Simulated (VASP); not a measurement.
# P (Im-3m) in VASP: notebook, part 2 of 2

VASP 6.6.1.

**5. Single point, PBE**

This run uses another cell than the first one, of 62.05 Å³/atom.

INCAR reads:

```
ALGO = Normal
EDIFF = 1E-6
ENCUT = 520
GGA = PE
ISIF = 2
ISMEAR = 0
LASPH = True
LCHARG = False
LREAL = False
LWAVE = False
NBANDS = 30
NELM = 60
PREC = Accurate
SIGMA = 0.02
```

KPOINTS reads:

```
k-points
0
Gamma
  4 4 4
```

POSCAR reads:

```
P
1.0
   -4.9879799665      4.9879799665      4.9879799665
    4.9879799665     -4.9879799665      4.9879799665
    4.9879799665      4.9879799665     -4.9879799665
P
8
Direct
    0.2305433961      0.0000000000      0.0000000000
    0.7694566039      0.7694566039      0.7694566039
    0.0000000000      0.2305433961      0.0000000000
    0.0000000000      0.0000000000      0.2305433961
    0.0000000000      0.7694566039      0.0000000000
    0.2305433961      0.2305433961      0.2305433961
    0.7694566039      0.0000000000      0.0000000000
    0.0000000000      0.0000000000      0.7694566039
```

Potentials or basis: VASP PAW PBE potentials, release 64 (P).

Started as:

```bash
cat potpaw_PBE.64/P/POTCAR > POTCAR
mpirun -np 1 vasp_std > vasp.out
```

OUTCAR:

```text
EDIFF = 1E-6
   ENCUT = 520
   GGA = PE
   ISIF = 2
   ISMEAR = 0
   LASPH = True
   LREAL = False
   NELM = 60
   PREC = Accurate

 ion  position               nearest neighbor table
   1  0.231  0.000  0.000-   5 2.30   6 2.30   8 2.30
   2  0.769  0.769  0.769-   5 2.30   7 2.30   8 2.30
   3  0.000  0.231  0.000-   6 2.30   7 2.30   8 2.30
   4  0.000  0.000  0.231-   5 2.30   6 2.30   7 2.30
   5  0.000  0.769  0.000-   1 2.30   2 2.30   4 2.30
   6  0.231  0.231  0.231-   1 2.30   3 2.30   4 2.30
   7  0.769  0.000  0.000-   2 2.30   3 2.30   4 2.30
   8  0.000  0.000  0.769-   1 2.30   2 2.30   3 2.30

  LATTYP: Found a body centered cubic cell.
 ALAT       =     9.9759599330

  Lattice vectors:

 A1 = (  -4.9879799665,   4.9879799665,   4.9879799665)
 A2 = (   4.9879799665,  -4.9879799665,   4.9879799665)
 A3 = (   4.9879799665,   4.9879799665,  -4.9879799665)

Analysis of symmetry for initial positions (statically):
=====================================================================
 Subroutine PRICEL returns:
 Original cell was already a primitive cell.

 Routine SETGRP: Setting up the symmetry group for a
 body centered cubic supercell.

 Subroutine GETGRP returns: Found 48 space group operations
 (whereof 48 operations were pure point group operations)
 out of a pool of 48 trial point group operations.

The static configuration has the point symmetry O_h .

Analysis of symmetry for dynamics (positions and initial velocities):
=====================================================================
 Subroutine PRICEL returns:
 Original cell was already a primitive cell.

 Routine SETGRP: Setting up the symmetry group for a
 body centered cubic supercell.

[... 118 lines left out ...]
     AMIX     =   0.40;   BMIX     =  1.00
     AMIX_MAG =   1.60;   BMIX_MAG =  1.00
  volume/ion in A,a.u.               =      62.05       418.74
  Fermi-wavevector in a.u.,A,eV,Ry     =   0.707104  1.336233  6.802865  0.499996
  Thomas-Fermi vector in A             =   1.793063
   LORBIT       =      0    0 simple, 1 ext, 2 COOP (PROOUT), +10 PAW based schemes
   GGA     = PE    functional components
   LHFCALC =     F    Hartree Fock is set to
   AEXX    =    0.0000 exact exchange contribution
   IVDW    =     0    specifies the selected vdW correction
   LEPSILON=     F    determine dielectric tensor
   LRPA    =     F    only Hartree local field effects (RPA)
 non-spin polarized calculation
 Gauss-broadening in eV      SIGMA  =   0.02
  energy-cutoff  :      520.00
  volume of cell :      496.40
 maximum number of plane-waves:     13451
   NGX = 33   NGY = 33   NGZ = 33

 number of electron      40.0000000 magnetization

 Free energy of the ion-electron system (eV)
  ---------------------------------------------------
  ext. energy  EPLUGINS =         0.00000000
  ---------------------------------------------------
  free energy    TOTEN  =       -39.85600585 eV

  energy without entropy =      -39.85600585  energy(sigma->0) =      -39.85600585

 E-fermi :  -1.5306     XC(G=0):  -4.5439

 val. band max:       -1.6585433727   @ k =   0.5000   0.0000   0.0000
 cond. band min:      -0.6512576018   @ k =   0.5000   0.0000   0.0000
 fundamental gap:      1.0072857708
 Fermi energy:        -1.5306409807

 k-point     1 :       0.0000    0.0000    0.0000
  band No.  band energies     occupation
      1     -15.9975      2.00000
      2     -13.1299      2.00000
      3     -13.1299      2.00000
      4     -13.1299      2.00000
      5     -10.0427      2.00000
      6     -10.0427      2.00000
[... 253 lines left out ...]
     29       2.0702      0.00000
     30       2.5929      0.00000

------------------------ aborting loop because EDIFF is reached ----------------------------------------

  FORCE on cell =-STRESS in cart. coord.  units (eV):
  Direction    XX          YY          ZZ          XY          YZ          ZX
  --------------------------------------------------------------------------------------
  -------------------------------------------------------------------------------------
  Total       -0.3364850     -0.3364850     -0.3364850      0.0000000      0.0000000     -0.0000000
  in kB       -1.0860310     -1.0860310     -1.0860310      0.0000000      0.0000000     -0.0000000
  external PRESSURE =      -1.0860310 kB  Pullay stress =       0.0000000 kB

 VOLUME and BASIS-vectors are now :
 -----------------------------------------------------------------------------
  energy-cutoff  :      520.00
  volume of cell :      496.40
      direct lattice vectors                 reciprocal lattice vectors
    -4.987979967  4.987979967  4.987979967     0.000000000  0.100240980  0.100240980
     4.987979967 -4.987979967  4.987979967     0.100240980  0.000000000  0.100240980
     4.987979967  4.987979967 -4.987979967     0.100240980  0.100240980  0.000000000

 POSITION                                       TOTAL-FORCE (eV/Angst)
 -----------------------------------------------------------------------------------
     -1.14995      1.14995      1.14995         0.038634     -0.038634     -0.038634
      3.83803      3.83803      3.83803         0.038634      0.038634      0.038634
      1.14995     -1.14995      1.14995        -0.038634      0.038634     -0.038634
      1.14995      1.14995     -1.14995        -0.038634     -0.038634      0.038634
      3.83803     -3.83803      3.83803         0.038634     -0.038634      0.038634
      1.14995      1.14995      1.14995        -0.038634     -0.038634     -0.038634
     -3.83803      3.83803      3.83803        -0.038634      0.038634      0.038634
      3.83803      3.83803     -3.83803         0.038634      0.038634     -0.038634
 -----------------------------------------------------------------------------------
    total drift:                               -0.000000     -0.000000      0.000000

  FREE ENERGIE OF THE ION-ELECTRON SYSTEM (eV)
  ---------------------------------------------------
  free  energy   TOTEN  =       -39.8560058462 eV

  energy  without entropy=      -39.8560058462  energy(sigma->0) =      -39.85600585
```

Run time: 3.6 min. Hardware: 1 thread of Oxide Virtual Turin-like, shared host; peak memory 0.54 GiB.

Results:

| Quantity | Value |
| --- | --- |
| Free energy | -39.8560 eV |
| Pressure | -0.1 GPa |
| Largest force | 0.067 eV/Å |
| Band gap on the k mesh | 1.01 eV |

Forces in eV/Å, atoms in the order of the input:
```
P    0.039 -0.039 -0.039
P    0.039  0.039  0.039
P   -0.039  0.039 -0.039
P   -0.039 -0.039  0.039
P    0.039 -0.039  0.039
P   -0.039 -0.039 -0.039
P   -0.039  0.039  0.039
P    0.039  0.039 -0.039
```

Caveat: this functional lacks dispersion, which holds the molecules together, so the pressure and a relaxed volume are unreliable.

**6. Single point, PBE**

This run uses another cell than the first one, of 62.05 Å³/atom.

INCAR reads:

```
SYSTEM = P
PREC = Accurate
ENCUT = 520
EDIFF = 1E-7
ISMEAR = 0
SIGMA = 0.02
LREAL = .False.
LASPH = .True.
NELM = 60
ALGO = Normal
ISIF = 2
LWAVE = .False.
LCHARG = .False.
GGA = PE
NBANDS = 30
```

KPOINTS reads:

```
Automatic mesh
0
Gamma
  6 6 6
  0 0 0
```

POSCAR is that of step 5.

Potentials or basis: VASP PAW PBE potentials, release 64 (P).

Started as:

```bash
cat potpaw_PBE.64/P/POTCAR > POTCAR
mpirun -np 1 vasp_std > vasp.out
```

Wall time 8.5 min (1 thread of Oxide Virtual Turin-like, shared host); peak memory 0.59 GiB.

Results (log left out):

```
Free energy            : -39.8560 eV
Pressure               : -0.1 GPa
Largest force          : 0.067 eV/Å
Band gap on the k mesh : 1.01 eV
```

Forces in eV/Å, atoms in the order of the input:
```
P    0.039 -0.039 -0.039
P    0.039  0.039  0.039
P   -0.039  0.039 -0.039
P   -0.039 -0.039  0.039
P    0.039 -0.039  0.039
P   -0.039 -0.039 -0.039
P   -0.039  0.039  0.039
P    0.039  0.039 -0.039
```

Levels at points of the mesh, in eV from the valence-band top:
```
           k point  band 16  band 17  band 18  band 19  band 20  band 21  band 22  band 23  band 24  band 25
(0.00, 0.00, 0.00)    -1.90    -1.90    -0.33    -0.33    -0.33     1.13     1.13     1.13     3.46     3.46
(0.50, 0.00, 0.00)    -2.04    -1.90    -0.33    -0.17     0.00     1.01     1.14     1.17     3.23     3.33
(0.50, 0.50, 0.50)    -2.19    -2.19    -0.01    -0.01    -0.01     1.16     1.16     1.16     3.31     3.31
```

Caveat: this functional lacks dispersion, which holds the molecules together, so the pressure and a relaxed volume are unreliable.

**7. Summary**

| task | cell | k mesh | cutoff (eV) | smearing | gap on the mesh (eV) | pressure (GPa) | largest force (eV/Å) |
| --- | --- | --- | --- | --- | --- | --- | --- |
| single point | a = 5.798 Å, angles 109.5°, 8 atoms, atomic positions A | 4 × 4 × 4 | 520 | gaussian 0.1 eV | none | 17.9 | 0.02 |
| single point | a = 7.879 Å, angles 109.5°, 8 atoms, atomic positions B | 4 × 4 × 4 | 520 | gaussian 0.1 eV | 0.59 | 0.1 | 0.12 |
| relaxation of cell and atoms | relaxed from a = 5.798 Å, angles 109.5°, 8 atoms, atomic positions A | 4 × 4 × 4 | 600 | gaussian 0.1 eV | 0.91 | 0.0 | 0.04 |
| single point | a = 8.639 Å, angles 109.5°, 8 atoms, atomic positions C | 4 × 4 × 4 | 520 | gaussian 0.02 eV | 1.01 | -0.1 | 0.07 |
| single point | a = 8.639 Å, angles 109.5°, 8 atoms, atomic positions C | 6 × 6 × 6 | 520 | gaussian 0.02 eV | 1.01 | -0.1 | 0.07 |

Alike in all rows: level PBE; potentials or basis VASP PAW PBE potentials, release 64 (P); no spin polarisation.

Caveats: this functional lacks dispersion, which holds the molecules together, so the pressure and a relaxed volume are unreliable (at least some runs); the cell stands under pressure (at least some runs); the volume moved by over 15 % at a fixed basis, so the end points are rough (at least some runs).

Total energies depend on the potentials used, so only differences within one code and one set of settings carry meaning.
